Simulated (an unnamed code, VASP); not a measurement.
LiNbO3: VASP beside the unnamed code

```
Li Nb O
1.0
     2.59760    1.49972    4.72747
    -2.59760    1.49972    4.72747
     0.00000   -2.99945    4.72747
Li Nb O
2 2 6
Direct
  0.35674 0.35674 0.35674
  0.64326 0.64326 0.64326
  0.14448 0.14448 0.14448
  0.85552 0.85552 0.85552
  0.56106 0.95688 0.21568
  0.21568 0.56106 0.95688
  0.95688 0.21568 0.56106
  0.43894 0.04312 0.78432
  0.78432 0.43894 0.04312
  0.04312 0.78432 0.43894
```

Alike in both runs: functional PBEsol; k mesh 6 × 6 × 6; occupations gaussian, width 0.02 eV; no spin polarisation.

The unnamed code relaxed the structure, and its values are those at the end. VASP's run is a single point on that final structure, the one shown.

```csv
,VASP,unnamed code
version,VASP 6.6.1,unnamed code
potentials or method,"VASP PAW PBE potentials, release 64 (Li_sv, Nb_sv, O), cutoff 520 eV","scalar-relativistic, plane waves, PAW"
valence electrons in the cell,68,68
```

VASP gave:

| Quantity | Value |
| --- | --- |
| gap on the k mesh at the Fermi level (eV) | 3.96 |
| least direct gap on the mesh (eV) | 3.97 |
| rms of the force components (eV/Å) | 0.007 |

**Question.** What did the unnamed code give for the same quantities?

**Answer.** gap on the k mesh at the Fermi level (eV): 3.98; least direct gap on the mesh (eV): 3.98; rms of the force components (eV/Å): 0.001.

VASP's potentials were made for PBE, not for PBEsol.

Noted on VASP's run: the cutoff is short for stress, so the pressure is rough.

Run times:

- unnamed code: 12 s of wall time on 4 threads of an Intel Xeon Platinum 8488C (Sapphire Rapids), started by `dft run input.yaml --threads 4 --pin off --max-ram 10240MiB --backend cpu --events-out ev --progress --plain --runs-dir out`.

Each run was timed once on a host shared with other jobs, which can slow it. The unnamed code's time covers its whole relaxation, of 6 steps. The unnamed code was a development build. These times show the scale of the cost.
